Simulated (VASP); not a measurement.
Zr3Si, 4 atoms in the cell. The structure is tetragonal, space group P4/mmm (No. 123). The conventional cell has a = 4.257 Å, b = 4.257 Å, c = 4.342 Å, α = 90.00°, β = 90.00°, γ = 90.00°. Zr (site symmetry mmm) has 8 Zr at 3.01 to 3.04 Å and 4 Si at 3.04 Å within 4.0 Å. Within 4.0 Å of Zr (site symmetry 4/mmm) lie 4 Si at 3.01 Å and 8 Zr at 3.04 Å. Si (site symmetry 4/mmm) has 12 Zr at 3.01 to 3.04 Å within 4.0 Å. 

```yaml
Program: VASP 6.6.1
Task: single point
Functional: PBEsol
Potentials_or_basis: VASP PAW PBE potentials, release 64 (Zr_sv, Si)
Cutoff: 520 eV
k_mesh: 8 × 8 × 8
Occupations: gaussian, width 0.05 eV
Spin: no spin polarisation
Dipole_correction: no
Further_INCAR_settings: ALGO = Normal; EDIFF = 1e-07; NBANDS = 28
```

Potentials or basis: VASP PAW PBE potentials, release 64 (Zr_sv, Si).

Command:

```sh
$ cat potpaw_PBE.64/Zr_sv/POTCAR potpaw_PBE.64/Si/POTCAR > POTCAR
$ mpirun -np 1 vasp_std > vasp.out
```

Hardware: 1 thread of Intel(R) Xeon(R) 6975P-C (Granite Rapids) (shared host).

Question: How long does it take, and how much memory?

Answer: Run time: 48 s on 1 thread of Intel(R) Xeon(R) 6975P-C (Granite Rapids) (shared host), peak memory 0.26 GiB. Counts: scf iterations 15, k points 75.
